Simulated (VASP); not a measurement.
# GaS5 (P-6m2) in VASP: single point with PBE

Aim: the single point of GaS5 with PBE.

All numbers are computed with VASP 6.6.1; they aren't measurements. Logs are shortened: lines on timing, memory, paths and dates and some standing lists are left out, and cuts for length are marked.

## (1) The cell of the first run

It takes space group P-6m2 (No. 187, hexagonal). The conventional cell has a = 6.730 Å, b = 6.730 Å, c = 4.436 Å, α = 90.00°, β = 90.00°, γ = 120.00°. Ga (site symmetry -6m2) has 5 S at 2.22 to 2.67 Å within 2.9 Å. S (site symmetry -6m2) has 14 S at 3.44 to 4.47 Å and 3 Ga at 3.89 Å within 4.5 Å. Within 2.8 Å of S (site symmetry mm2) lie 2 S at 2.10 Å and 1 Ga at 2.67 Å. S (site symmetry -6m2) has 2 Ga at 2.22 Å within 2.9 Å.

The cell was generated, and may not be a known phase.

## (2) Single point, PBE

File INCAR:

```
SYSTEM = GaS5
PREC = Accurate
ENCUT = 500
EDIFF = 1E-6
ISMEAR = 0
SIGMA = 0.2
LREAL = .FALSE.
LASPH = .TRUE.
NELM = 120
ALGO = Normal
ISIF = 2
LWAVE = .FALSE.
LCHARG = .FALSE.
GGA = PE
NBANDS = 30
GGA_COMPAT = .FALSE.
```

File KPOINTS:

```
Automatic mesh
0
G
  4 4 3
  0 0 0
```

File POSCAR:

```
GaS5
1.0
    6.7296862841      0.0000000000      0.0000000000
   -3.3648431421      5.8280792816      0.0000000000
    0.0000000000      0.0000000000      4.4357275830
Ga S
1 5
Direct
    0.6666666667      0.3333333333      0.5000000000
    0.3333333333      0.6666666667      0.5000000000
    0.8958813806      0.1041186194      0.5000000000
    0.8958813806      0.7917627613      0.5000000000
    0.2082372387      0.1041186194      0.5000000000
    0.6666666667      0.3333333333      0.0000000000
```

Potentials or basis: VASP PAW PBE potentials, release 64 (Ga_d, S).

Run with:

```console
cat potpaw_PBE.64/Ga_d/POTCAR potpaw_PBE.64/S/POTCAR > POTCAR
mpirun -np 1 vasp_std > vasp.out
```

OUTCAR:

```text
SYSTEM = GaS5
   PREC = Accurate
   ENCUT = 500
   EDIFF = 1E-6
   ISMEAR = 0
   LREAL = .FALSE.
   LASPH = .TRUE.
   NELM = 120
   ISIF = 2
   GGA = PE

 ion  position               nearest neighbor table
   1  0.667  0.333  0.500-   6 2.22   6 2.22   3 2.67   5 2.67   4 2.67
   2  0.333  0.667  0.500-
   3  0.896  0.104  0.500-   5 2.10   4 2.10   1 2.67
   4  0.896  0.792  0.500-   5 2.10   3 2.10   1 2.67
   5  0.208  0.104  0.500-   3 2.10   4 2.10   1 2.67
   6  0.667  0.333  0.000-   1 2.22   1 2.22

  LATTYP: Found a hexagonal cell.
 ALAT       =     6.7296862841
 C/A-ratio  =     0.6591284342

  Lattice vectors:

 A1 = (   6.7296862841,   0.0000000000,   0.0000000000)
 A2 = (  -3.3648431421,   5.8280792816,   0.0000000000)
 A3 = (   0.0000000000,   0.0000000000,   4.4357275830)

Analysis of symmetry for initial positions (statically):
=====================================================================
 Subroutine PRICEL returns:
 Original cell was already a primitive cell.

 Routine SETGRP: Setting up the symmetry group for a
 hexagonal supercell.

 Subroutine GETGRP returns: Found 12 space group operations
 (whereof 12 operations were pure point group operations)
 out of a pool of 24 trial point group operations.

The static configuration has the point symmetry D_3h.

Analysis of symmetry for dynamics (positions and initial velocities):
=====================================================================
 Subroutine PRICEL returns:
 Original cell was already a primitive cell.

 Routine SETGRP: Setting up the symmetry group for a
 hexagonal supercell.

 Subroutine GETGRP returns: Found 12 space group operations
 (whereof 12 operations were pure point group operations)
 out of a pool of 24 trial point group operations.

The dynamic configuration has the point symmetry D_3h.

 Subroutine INISYM returns: Found 12 space group operations
 (whereof 12 operations are pure point group operations),
 and found     1 'primitive' translations

----------------------------------------------------------------------------------------

                                     Primitive cell

  volume of cell :     173.9743

  direct lattice vectors                    reciprocal lattice vectors
     6.729686284  0.000000000  0.000000000     0.148595337  0.085791558  0.000000000
    -3.364843142  5.828079282  0.000000000     0.000000000  0.171583115  0.000000000
     0.000000000  0.000000000  4.435727583     0.000000000  0.000000000  0.225442158

  length of vectors
     6.729686284  6.729686284  4.435727583     0.171583115  0.171583115  0.225442158

  position of ions in fractional coordinates (direct lattice)
     0.666666667  0.333333333  0.500000000
     0.333333333  0.666666667  0.500000000
     0.895881381  0.104118619  0.500000000
     0.895881381  0.791762761  0.500000000
     0.208237239  0.104118619  0.500000000
     0.666666667  0.333333333  0.000000000

  ion indices of the primitive-cell ions
   primitive index   ion index
                 1           1
                 2           2
                 3           3
                 4           4
                 5           5
                 6           6

----------------------------------------------------------------------------------------

 KPOINTS: Automatic mesh

Automatic generation of k-mesh.
 Grid dimensions read from file:
 generate k-points for:    4    4    3

 Generating k-lattice:

  Cartesian coordinates                     Fractional coordinates (reciprocal lattice)
     0.037148834  0.021447889  0.000000000     0.250000000  0.000000000  0.000000000
     0.000000000  0.042895779  0.000000000     0.000000000  0.250000000  0.000000000
     0.000000000  0.000000000  0.075147386     0.000000000  0.000000000  0.333333333

  Length of vectors
     0.042895779  0.042895779  0.075147386

  Shift w.r.t. Gamma in fractional coordinates (k-lattice)
     0.000000000  0.000000000  0.000000000

 Subroutine IBZKPT returns following result:
 ===========================================

 Found      8 irreducible k-points:

 Following reciprocal coordinates:
            Coordinates               Weight
  0.000000  0.000000  0.000000      1.000000
  0.250000  0.000000  0.000000      6.000000
  0.500000  0.000000  0.000000      3.000000
  0.250000  0.250000  0.000000      6.000000
  0.000000  0.000000  0.333333      2.000000
  0.250000  0.000000  0.333333     12.000000
  0.500000  0.000000  0.333333      6.000000
  0.250000  0.250000  0.333333     12.000000
   k-points           NKPTS =      8   k-points in BZ     NKDIM =      8   number of bands    NBANDS=     30
   number of dos      NEDOS =    301   number of ions     NIONS =      6
   total plane-waves  NPLWV =  80000
   dimension x,y,z NGX =    50 NGY =   50 NGZ =   32
   dimension x,y,z NGXF=   100 NGYF=  100 NGZF=   64
   ions per type =               1   5
   NGX,Y,Z   is equivalent  to a cutoff of  12.35, 12.35, 11.99 a.u.
   NGXF,Y,Z  is equivalent  to a cutoff of  24.70, 24.70, 23.99 a.u.
 SYSTEM =  GaS5
   PREC   = accura    normal or accurate (medium, high low for compatibility)
   ISTART =      0    job   : 0-new  1-cont  2-samecut
   ICHARG =      2    charge: 1-file 2-atom 10-const
   ISPIN  =      1    spin polarized calculation?
   LNONCOLLINEAR =      F non collinear calculations
   LSORBIT =      F    spin-orbit coupling
   LASPH  =      T    aspherical Exc in radial PAW
   ENCUT  =  500.0 eV  36.75 Ry    6.06 a.u.  12.27 12.27  8.09*2*pi/ulx,y,z
   NELM   =    120;   NELMIN=  2; NELMDL= -5     # of ELM steps
   EDIFF  = 0.1E-05   stopping-criterion for ELM
   LREAL  =      F    real-space projection
   EDIFFG = 0.1E-04   stopping-criterion for IOM
   NSW    =      0    number of steps for IOM
   IBRION =     -1    ionic relax: 0-MD 1-quasi-New 2-CG
   NFREE  =      0    steps in history (QN), initial steepest desc. (CG)
   ISIF   =      2    stress and relaxation
   ISYM   =      2    0-nonsym 1-usesym 2-fastsym
   POTIM  = 0.5000    time-step for ionic-motion
   TEBEG  =    0.0;   TEEND  =   0.0 temperature during run
   PSTRESS=    0.0 pullay stress
   NELECT =      43.0000    total number of electrons
   NUPDOWN=      -1.0000    fix difference up-down
   EMIN   =  10.00;   EMAX   =-10.00  energy-range for DOS
   EFERMI =   0.00;   METHOD = LEGACY
   ISMEAR =     0;   SIGMA  =   0.20  broadening in eV -4-tet -1-fermi 0-gaus
   EFERMI_NEDOS =   21; number of points for ismear=-14 and -15
   IALGO  =     38    algorithm
   IMIX   =      4    mixing-type and parameters
     AMIX     =   0.40;   BMIX     =  1.00
     AMIX_MAG =   1.60;   BMIX_MAG =  1.00
  volume/ion in A,a.u.               =      29.00       195.67
  Fermi-wavevector in a.u.,A,eV,Ry     =   1.027391  1.941488 14.361400  1.055533
  Thomas-Fermi vector in A             =   2.161334
   LORBIT       =      0    0 simple, 1 ext, 2 COOP (PROOUT), +10 PAW based schemes
   GGA     = PE    functional components
   LHFCALC =     F    Hartree Fock is set to
   AEXX    =    0.0000 exact exchange contribution
   IVDW    =     0    specifies the selected vdW correction
   LEPSILON=     F    determine dielectric tensor
   LRPA    =     F    only Hartree local field effects (RPA)
 non-spin polarized calculation
 Gauss-broadening in eV      SIGMA  =   0.20
  energy-cutoff  :      500.00
  volume of cell :      173.97
 maximum number of plane-waves:      4457
 NGX is ok and might be reduce to    50

 number of electron      42.9999993 magnetization

 Free energy of the ion-electron system (eV)
  ---------------------------------------------------
  ext. energy  EPLUGINS =         0.00000000
  ---------------------------------------------------
  free energy    TOTEN  =       -18.68653052 eV

  energy without entropy =      -18.51619855  energy(sigma->0) =      -18.60136454

 E-fermi :   0.9077     XC(G=0):  -7.8666

 val. band max:        0.8883944345   @ k =   0.2500   0.0000   0.3333
 cond. band min:       0.9449799119   @ k =   0.5000   0.0000   0.3333
 fundamental gap:      0.0565854774
 Fermi energy:         0.9076889384

 k-point     1 :       0.0000    0.0000    0.0000
  band No.  band energies     occupation
      1     -16.0866      2.00000
      2     -14.5890      2.00000
      3     -14.1779      2.00000
      4     -14.1779      2.00000
      5     -14.0963      2.00000
      6     -14.0963      2.00000
[... 22 lines left out ...]
     29       6.5601      0.00000
     30       8.2927      0.00000

 k-point     2 :       0.2500    0.0000    0.0000
  band No.  band energies     occupation
      1     -16.0786      2.00000
      2     -14.5890      2.00000
      3     -14.1773      2.00000
      4     -14.1693      2.00000
      5     -14.0963      2.00000
      6     -14.0963      2.00000
[... 22 lines left out ...]
     29       7.1549      0.00000
     30       8.2190      0.00000

 k-point     3 :       0.5000    0.0000    0.0000
  band No.  band energies     occupation
      1     -16.0706      2.00000
      2     -14.5890      2.00000
      3     -14.1767      2.00000
      4     -14.1602      2.00000
      5     -14.0963      2.00000
      6     -14.0963      2.00000
[... 22 lines left out ...]
     29       7.8744      0.00000
     30       7.9717      0.00000

 k-point     4 :       0.2500    0.2500    0.0000
  band No.  band energies     occupation
      1     -16.0706      2.00000
      2     -14.5890      2.00000
      3     -14.1765      2.00000
      4     -14.1604      2.00000
      5     -14.0963      2.00000
      6     -14.0963      2.00000
[... 22 lines left out ...]
     29       7.9174      0.00000
     30       8.1365      0.00000

 k-point     5 :       0.0000    0.0000    0.3333
  band No.  band energies     occupation
      1     -16.0632      2.00000
      2     -14.3838      2.00000
      3     -14.1775      2.00000
      4     -14.1775      2.00000
      5     -14.1027      2.00000
      6     -14.1026      2.00000
[... 22 lines left out ...]
     29       7.4897      0.00000
     30       8.0401      0.00000

 k-point     6 :       0.2500    0.0000    0.3333
  band No.  band energies     occupation
      1     -16.0566      2.00000
      2     -14.3855      2.00000
      3     -14.1769      2.00000
      4     -14.1688      2.00000
      5     -14.1027      2.00000
      6     -14.1027      2.00000
[... 22 lines left out ...]
     29       7.6566      0.00000
     30       8.2497      0.00000

 k-point     7 :       0.5000    0.0000    0.3333
  band No.  band energies     occupation
      1     -16.0500      2.00000
      2     -14.3870      2.00000
      3     -14.1763      2.00000
      4     -14.1599      2.00000
      5     -14.1027      2.00000
      6     -14.1027      2.00000
[... 22 lines left out ...]
     29       8.1517      0.00000
     30       8.4494      0.00000

 k-point     8 :       0.2500    0.2500    0.3333
  band No.  band energies     occupation
      1     -16.0500      2.00000
      2     -14.3870      2.00000
      3     -14.1761      2.00000
      4     -14.1601      2.00000
      5     -14.1027      2.00000
      6     -14.1027      2.00000
[... 22 lines left out ...]
     29       8.1600      0.00000
     30       8.4391      0.00000

------------------------ aborting loop because EDIFF is reached ----------------------------------------

  FORCE on cell =-STRESS in cart. coord.  units (eV):
  Direction    XX          YY          ZZ          XY          YZ          ZX
  --------------------------------------------------------------------------------------
  -------------------------------------------------------------------------------------
  Total        0.4988258      0.4988258      0.4385669     -0.0000000     -0.0000000     -0.0000000
  in kB        4.5938244      4.5938244      4.0388834     -0.0000000     -0.0000000     -0.0000000
  external PRESSURE =       4.4088441 kB  Pullay stress =       0.0000000 kB

 VOLUME and BASIS-vectors are now :
 -----------------------------------------------------------------------------
  energy-cutoff  :      500.00
  volume of cell :      173.97
      direct lattice vectors                 reciprocal lattice vectors
     6.729686284  0.000000000  0.000000000     0.148595337  0.085791558  0.000000000
    -3.364843142  5.828079282  0.000000000     0.000000000  0.171583115  0.000000000
     0.000000000  0.000000000  4.435727583     0.000000000  0.000000000  0.225442158

 POSITION                                       TOTAL-FORCE (eV/Angst)
 -----------------------------------------------------------------------------------
      3.36484      1.94269      2.21786         0.000000      0.000000      0.000000
     -0.00000      3.88539      2.21786         0.000000      0.000000      0.000000
      5.67866      0.60681      2.21786         0.117768     -0.067993     -0.000000
      3.36484      4.61446      2.21786        -0.000000      0.135986     -0.000000
      1.05103      0.60681      2.21786        -0.117768     -0.067993     -0.000000
      3.36484      1.94269      0.00000         0.000000      0.000000      0.000000
 -----------------------------------------------------------------------------------
    total drift:                                0.000002     -0.000001      0.000000

  FREE ENERGIE OF THE ION-ELECTRON SYSTEM (eV)
  ---------------------------------------------------
  free  energy   TOTEN  =       -18.6865305173 eV

  energy  without entropy=      -18.5161985534  energy(sigma->0) =      -18.60136454
```

It took 42 s on 1 thread of Intel Xeon 8481C, shared host; peak memory 0.27 GiB.

Results:

```
Free energy            : -18.6865 eV
Pressure               : 0.4 GPa
Largest force          : 0.136 eV/Å
Band gap on the k mesh : zero (an odd number of electrons rules out a gap without spin polarisation)
```

Forces on the atoms (eV/Å):
```
Ga   0.000  0.000  0.000
S    0.000  0.000  0.000
S    0.118 -0.068  0.000
S    0.000  0.136  0.000
S   -0.118 -0.068  0.000
S    0.000  0.000  0.000
```

Levels at points of the mesh, in eV from the Fermi level:
```csv
k point,band 19,band 20,band 21,band 22,band 23,band 24,band 25,band 26
"(0.00, 0.00, 0.00)",-0.40,-0.40,-0.25,-0.25,0.19,1.65,2.51,2.51
"(0.50, 0.00, 0.00)",-0.41,-0.30,-0.28,-0.23,0.27,1.56,2.36,2.95
```

Caveat: the k points lie up to 0.47 Å⁻¹ apart, too coarse for converged energies and pressures of a metal; an odd number of electrons without spin polarisation forces a metal; a magnetic or distorted state may lie lower.

The gap in the log of VASP goes by the Fermi energy; the results here count the filled bands.